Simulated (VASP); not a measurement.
# HfS2 in VASP: single point with PBE+D3(BJ)

Aim: the single point of HfS2 with PBE+D3(BJ).

Program: VASP 6.6.1. These are calculated values, not measurements. Logs are shortened: lines on timing, memory, paths and dates and some standing lists are left out, and cuts for length are marked.

## 1. The cell of the first run

The cell holds a slab with vacuum, 3 atoms: a = 3.594 Å, b = 3.594 Å, c = 22.480 Å, α = 90.00°, β = 90.00°, γ = 120.00°.

## 2. Single point, PBE+D3(BJ)

INCAR reads:

```
PREC = Accurate ; ENCUT = 400
EDIFF = 1E-6 ; ISMEAR = 0
SIGMA = 0.04 ; LREAL = False
LASPH = True ; NELM = 120
ALGO = Normal ; ISIF = 2
LWAVE = False ; LCHARG = False
LDIPOL = True ; IDIPOL = 3
DIPOL = 0.5 0.5 0.403 ; GGA = PE
IVDW = 12 ; NBANDS = 18
GGA_COMPAT = False ; NELMDL = -8
```

KPOINTS reads:

```
Automatic mesh
0
Gamma
  12 12 1
```

POSCAR reads:

```
HfS2
1.0
    3.5941797334      0.0000000000      0.0000000000
   -1.7970898667      3.1126509549      0.0000000000
    0.0000000000      0.0000000000     22.4800000000
S Hf
2 1
Direct
    0.3333333333      0.6666666667      0.3378875476
    0.6666666667      0.3333333333      0.4684644621
    0.0000000000      0.0000000000      0.4030291621
```

Potentials or basis: VASP PAW PBE potentials, release 64 (S, Hf_pv).

The run is started by

```
cat potpaw_PBE.64/S/POTCAR potpaw_PBE.64/Hf_pv/POTCAR > POTCAR
mpirun -np 1 vasp_std > vasp.out
```

OUTCAR:

```text
PREC = Accurate
   ENCUT = 400
   EDIFF = 1E-6
   ISMEAR = 0
   LREAL = False
   LASPH = True
   NELM = 120
   ISIF = 2
   GGA = PE
   IVDW = 12
   NELMDL = -8
 IVDW          = 12

 ion  position               nearest neighbor table
   1  0.333  0.667  0.338-   3 2.54   3 2.54   3 2.54
   2  0.667  0.333  0.468-   3 2.54   3 2.54   3 2.54
   3  0.000  0.000  0.403-   1 2.54   1 2.54   1 2.54   2 2.54   2 2.54   2 2.54

  LATTYP: Found a hexagonal cell.
 ALAT       =     3.5941797334
 C/A-ratio  =     6.2545564405

  Lattice vectors:

 A1 = (   3.5941797334,   0.0000000000,   0.0000000000)
 A2 = (  -1.7970898667,   3.1126509549,   0.0000000000)
 A3 = (   0.0000000000,   0.0000000000,  22.4800000000)

Analysis of symmetry for initial positions (statically):
=====================================================================
 Subroutine PRICEL returns:
 Original cell was already a primitive cell.

 Routine SETGRP: Setting up the symmetry group for a
 hexagonal supercell.

 Subroutine GETGRP returns: Found  6 space group operations
 (whereof  6 operations were pure point group operations)
 out of a pool of 24 trial point group operations.

The static configuration has the point symmetry C_3v.

Analysis of symmetry for dynamics (positions and initial velocities):
=====================================================================
 Subroutine PRICEL returns:
 Original cell was already a primitive cell.

 Routine SETGRP: Setting up the symmetry group for a
 hexagonal supercell.

 Subroutine GETGRP returns: Found  6 space group operations
 (whereof  6 operations were pure point group operations)
 out of a pool of 24 trial point group operations.

The dynamic configuration has the point symmetry C_3v.

 Subroutine INISYM returns: Found  6 space group operations
 (whereof  6 operations are pure point group operations),
 and found     1 'primitive' translations

----------------------------------------------------------------------------------------

                                     Primitive cell

  volume of cell :     251.4934

  direct lattice vectors                    reciprocal lattice vectors
     3.594179733  0.000000000  0.000000000     0.278227600  0.160634780  0.000000000
    -1.797089867  3.112650955  0.000000000     0.000000000  0.321269559  0.000000000
     0.000000000  0.000000000 22.480000000     0.000000000  0.000000000  0.044483986

  length of vectors
     3.594179733  3.594179733 22.480000000     0.321269559  0.321269559  0.044483986

  position of ions in fractional coordinates (direct lattice)
     0.333333333  0.666666667  0.337887548
     0.666666667  0.333333333  0.468464462
     0.000000000  0.000000000  0.403029162

  ion indices of the primitive-cell ions
   primitive index   ion index
                 1           1
                 2           2
                 3           3

----------------------------------------------------------------------------------------

 KPOINTS: Automatic mesh

Automatic generation of k-mesh.
 Grid dimensions read from file:
 generate k-points for:   12   12    1

 Generating k-lattice:

  Cartesian coordinates                     Fractional coordinates (reciprocal lattice)
     0.023185633  0.013386232  0.000000000     0.083333333 -0.000000000  0.000000000
     0.000000000  0.026772463  0.000000000     0.000000000  0.083333333  0.000000000
     0.000000000  0.000000000  0.044483986     0.000000000  0.000000000  1.000000000

  Length of vectors
     0.026772463  0.026772463  0.044483986

  Shift w.r.t. Gamma in fractional coordinates (k-lattice)
     0.000000000  0.000000000  0.000000000

 Subroutine IBZKPT returns following result:
 ===========================================

 Found     19 irreducible k-points:

 Following reciprocal coordinates:
            Coordinates               Weight
  0.000000  0.000000  0.000000      1.000000
  0.083333 -0.000000  0.000000      6.000000
  0.166667  0.000000  0.000000      6.000000
  0.250000 -0.000000  0.000000      6.000000
  0.333333  0.000000  0.000000      6.000000
  0.416667 -0.000000  0.000000      6.000000
[... 11 lines left out ...]
  0.333333  0.250000  0.000000     12.000000
  0.333333  0.333333  0.000000      2.000000
   k-points           NKPTS =     19   k-points in BZ     NKDIM =     19   number of bands    NBANDS=     18
   number of dos      NEDOS =    301   number of ions     NIONS =      3
   total plane-waves  NPLWV =  86400
   dimension x,y,z NGX =    24 NGY =   24 NGZ =  150
   dimension x,y,z NGXF=    48 NGYF=   48 NGZF=  300
   ions per type =               2   1
   NGX,Y,Z   is equivalent  to a cutoff of  11.10, 11.10, 11.09 a.u.
   NGXF,Y,Z  is equivalent  to a cutoff of  22.20, 22.20, 22.19 a.u.
 SYSTEM =  unknown system
   PREC   = accura    normal or accurate (medium, high low for compatibility)
   ISTART =      0    job   : 0-new  1-cont  2-samecut
   ICHARG =      2    charge: 1-file 2-atom 10-const
   ISPIN  =      1    spin polarized calculation?
   LNONCOLLINEAR =      F non collinear calculations
   LSORBIT =      F    spin-orbit coupling
   LASPH  =      T    aspherical Exc in radial PAW
   ENCUT  =  400.0 eV  29.40 Ry    5.42 a.u.   5.86  5.86 36.66*2*pi/ulx,y,z
   NELM   =    120;   NELMIN=  2; NELMDL= -8     # of ELM steps
   EDIFF  = 0.1E-05   stopping-criterion for ELM
   LREAL  =      F    real-space projection
   EDIFFG = 0.1E-04   stopping-criterion for IOM
   NSW    =      0    number of steps for IOM
   IBRION =     -1    ionic relax: 0-MD 1-quasi-New 2-CG
   NFREE  =      0    steps in history (QN), initial steepest desc. (CG)
   ISIF   =      2    stress and relaxation
   ISYM   =      2    0-nonsym 1-usesym 2-fastsym
   POTIM  = 0.5000    time-step for ionic-motion
   TEBEG  =    0.0;   TEEND  =   0.0 temperature during run
   PSTRESS=    0.0 pullay stress
   NELECT =      22.0000    total number of electrons
   NUPDOWN=      -1.0000    fix difference up-down
   EMIN   =  10.00;   EMAX   =-10.00  energy-range for DOS
   EFERMI =   0.00;   METHOD = LEGACY
   ISMEAR =     0;   SIGMA  =   0.04  broadening in eV -4-tet -1-fermi 0-gaus
   EFERMI_NEDOS =   21; number of points for ismear=-14 and -15
   IALGO  =     38    algorithm
   IMIX   =      4    mixing-type and parameters
     AMIX     =   0.40;   BMIX     =  1.00
     AMIX_MAG =   1.60;   BMIX_MAG =  1.00
  volume/ion in A,a.u.               =      83.83       565.72
  Fermi-wavevector in a.u.,A,eV,Ry     =   0.726731  1.373322  7.185749  0.528138
  Thomas-Fermi vector in A             =   1.817777
   LORBIT       =      0    0 simple, 1 ext, 2 COOP (PROOUT), +10 PAW based schemes
   GGA     = PE    functional components
   LHFCALC =     F    Hartree Fock is set to
   AEXX    =    0.0000 exact exchange contribution
   IVDW    =    12    specifies the selected vdW correction
   LEPSILON=     F    determine dielectric tensor
   LRPA    =     F    only Hartree local field effects (RPA)
 non-spin polarized calculation
 Gauss-broadening in eV      SIGMA  =   0.04
  energy-cutoff  :      400.00
  volume of cell :      251.49
 maximum number of plane-waves:      4600
 NGX is ok and might be reduce to    24
   NGX = 11   NGY = 11   NGZ = 73

 dipolmoment           0.000000      0.000000     -0.000001 electrons x Angstroem

 number of electron      21.9999998 magnetization

 dipolmoment           0.000000      0.000000      0.001351 electrons x Angstroem

 Free energy of the ion-electron system (eV)
  ---------------------------------------------------
  ext. energy  EPLUGINS =         0.00000000
  ---------------------------------------------------
  free energy    TOTEN  =       -22.90920768 eV

  energy without entropy =      -22.90920768  energy(sigma->0) =      -22.90920768

 E-fermi :  -3.5608     XC(G=0):  -2.9933

 val. band max:       -3.7608454777   @ k =   0.0000   0.0000   0.0000
 cond. band min:      -2.6244015897   @ k =   0.5000  -0.0000   0.0000
 fundamental gap:      1.1364438880
 Fermi energy:        -3.5608100064

 k-point     1 :       0.0000    0.0000    0.0000
  band No.  band energies     occupation
      1     -34.4138      2.00000
      2     -34.2998      2.00000
      3     -34.2998      2.00000
      4     -16.6831      2.00000
      5     -15.3009      2.00000
      6      -7.9784      2.00000
[... 10 lines left out ...]
     17       1.9086      0.00000
     18       2.1586      0.00000

 k-point     2 :       0.0833   -0.0000    0.0000
  band No.  band energies     occupation
      1     -34.4110      2.00000
      2     -34.3143      2.00000
      3     -34.3031      2.00000
      4     -16.6003      2.00000
      5     -15.3039      2.00000
      6      -7.8850      2.00000
[... 10 lines left out ...]
     17       1.8705      0.00000
     18       2.3250      0.00000

 k-point     3 :       0.1667    0.0000    0.0000
  band No.  band energies     occupation
      1     -34.4034      2.00000
      2     -34.3535      2.00000
      3     -34.3119      2.00000
      4     -16.3674      2.00000
      5     -15.3109      2.00000
      6      -7.6330      2.00000
[... 10 lines left out ...]
     17       2.3628      0.00000
     18       2.7368      0.00000

 k-point     4 :       0.2500   -0.0000    0.0000
  band No.  band energies     occupation
      1     -34.4073      2.00000
      2     -34.3920      2.00000
      3     -34.3240      2.00000
      4     -16.0353      2.00000
      5     -15.3121      2.00000
      6      -7.4491      2.00000
[... 270 lines left out ...]
      4     -15.3067      2.00000
      5     -15.2779      2.00000
      6      -7.8003      2.00000
[... 10 lines left out ...]
     17       4.0818      0.00000
     18       4.3347      0.00000

 k-point    18 :       0.3333    0.2500    0.0000
  band No.  band energies     occupation
      1     -34.4721      2.00000
      2     -34.4111      2.00000
      3     -34.3678      2.00000
      4     -15.2831      2.00000
      5     -15.1435      2.00000
      6      -7.8822      2.00000
[... 10 lines left out ...]
     17       4.0779      0.00000
     18       4.5387      0.00000

 k-point    19 :       0.3333    0.3333    0.0000
  band No.  band energies     occupation
      1     -34.4461      2.00000
      2     -34.4457      2.00000
      3     -34.3665      2.00000
      4     -15.1984      2.00000
      5     -15.1725      2.00000
      6      -7.5480      2.00000
[... 10 lines left out ...]
     17       4.1486      0.00000
     18       5.4011      0.00000

------------------------ aborting loop because EDIFF is reached ----------------------------------------

 vacuum level on the upper side and lower side of the slab       (xc-potential included)        -0.129        -0.148

 Edisp (eV)   -0.69412

 E8    (eV) :    -0.3186

  FORCE on cell =-STRESS in cart. coord.  units (eV):
  Direction    XX          YY          ZZ          XY          YZ          ZX
  --------------------------------------------------------------------------------------
  -------------------------------------------------------------------------------------
  Total       0.17486     0.17486    -0.27063    -0.00000     0.00000    -0.00000
  in kB       1.11395     1.11395    -1.72409    -0.00000     0.00000    -0.00000
  external pressure =        0.17 kB  Pullay stress =        0.00 kB

 VOLUME and BASIS-vectors are now :
 -----------------------------------------------------------------------------
  energy-cutoff  :      400.00
  volume of cell :      251.49
      direct lattice vectors                 reciprocal lattice vectors
     3.594179733  0.000000000  0.000000000     0.278227600  0.160634780  0.000000000
    -1.797089867  3.112650955  0.000000000     0.000000000  0.321269559  0.000000000
     0.000000000  0.000000000 22.480000000     0.000000000  0.000000000  0.044483986

 POSITION                                       TOTAL-FORCE (eV/Angst)
 -----------------------------------------------------------------------------------
     -0.00000      2.07510      7.59571        -0.000000      0.000000      0.051977
      1.79709      1.03755     10.53108         0.000000      0.000000     -0.112421
      0.00000      0.00000      9.06010        -0.000000      0.000000      0.060444
 -----------------------------------------------------------------------------------
    total drift:                                0.000000      0.000000     -0.000293

  FREE ENERGIE OF THE ION-ELECTRON SYSTEM (eV)
  ---------------------------------------------------
  free  energy   TOTEN  =       -23.6033285733 eV

  energy  without entropy=      -23.6033285733  energy(sigma->0) =      -23.60332857

 vacuum level on the upper side and lower side of the slab         2.405         2.384
```

Wall time 38 s (1 thread of Intel Xeon 6975P-C (Granite Rapids), shared host); peak memory 0.28 GiB.

Results:

```
Free energy                : -23.6033 eV
Largest force              : 0.112 eV/Å
Band gap on the k mesh     : 1.14 eV (least direct gap 2.06 eV)
Dispersion energy per atom : -0.231 eV
```

Forces on the atoms (eV/Å):
```
S    0.000  0.000  0.052
S    0.000  0.000 -0.112
Hf   0.000  0.000  0.060
```

Caveat: spin-orbit coupling is left out, which moves the levels of the heavy elements.
